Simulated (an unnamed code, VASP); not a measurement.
One calculation of CsTa, two programs

The input INCAR:

```
SYSTEM = CsTa
  PREC = Accurate
  ENCUT = 600
  EDIFF = 1E-7
  ISMEAR = 0
  SIGMA = 0.1
  LREAL = .FALSE.
  LASPH = .TRUE.
  NELM = 100
  ALGO = Fast
  ISIF = 3
  LWAVE = .FALSE.
  LCHARG = .FALSE.
  GGA = PE
  IBRION = 2
  NSW = 100
  EDIFFG = -0.01
```

KPOINTS

```
Automatic mesh
0
G
  16 16 12
  0 0 0
```

File POSCAR:

```
CsTa
1.0
    3.6745884375      0.0000000000      0.0000000000
    0.0000000000      3.6745884375      0.0000000000
    0.0000000000      0.0000000000      4.8163355592
Cs Ta
1 1
Direct
    0.5000000000      0.5000000000      0.5000000000
    0.0000000000      0.0000000000      0.0000000000
```

Input for the unnamed code:

```yaml
crystal:
  lattice:
    - [3.6745884375, 0.0, 0.0]
    - [0.0, 3.6745884375, 0.0]
    - [0.0, 0.0, 4.8163355592]
  atoms:
    - { symbol: Cs, position: [0.5, 0.5, 0.5] }
    - { symbol: Ta, position: [0.0, 0.0, 0.0] }
basis:
  ecutwfc: 420
kpoints:
  mp_grid: { grid: [16, 16, 12] }
hamiltonian:
  xc: pbe
scf:
  occupations: { method: gaussian, width: 0.1 }
output:
  forces: true
  stress: true
  eigenvalues: true
relax:
  adjacent_minimum: "off"
  f_tol: 0.01
  max_steps: 80
  cell: { stress_tol: 0.05 }
```

Alike in both runs: task relaxation of cell and atoms; functional PBE; k mesh 16 × 16 × 12; occupations gaussian, width 0.1 eV; no spin polarisation.

|  | VASP | unnamed code |
| --- | --- | --- |
| version | VASP 6.6.1 | unnamed code |
| potentials or method | VASP PAW PBE potentials, release 64 (Cs_sv, Ta_pv) | scalar-relativistic, plane waves, PAW |
| plane-wave cutoff (eV) | 600 | 420 |
| valence electrons in the cell | 20 | 22 |

```csv
,VASP,unnamed code,unnamed code less VASP
"gap on the k mesh at the Fermi level, each at its own relaxed structure (eV)",none,none,-
relaxed volume (Å³/atom),31.64,31.48,-0.157
relaxed length of the cell vector where the two differ most in proportion (Å),3.091,3.085,-0.0061
```

A gap of «none» marks a metal or a gap that the smearing closes. VASP's potentials hold 20 valence electrons a cell and the unnamed code's 22, so a difference there can come from the potentials and not from the codes.

Neither program's run includes spin-orbit coupling.

Time and hardware:

- unnamed code: 268 s of wall time on 1 thread of an Arm Neoverse V1, started by `dft run input.yaml --threads 1 --pin off --max-ram 2560MiB --backend cpu --events-out ev --progress --plain --runs-dir out`.

Each run was timed once on a shared host, so it is rough. The unnamed code's time covers its whole relaxation, of 13 steps. The unnamed code was a development build.
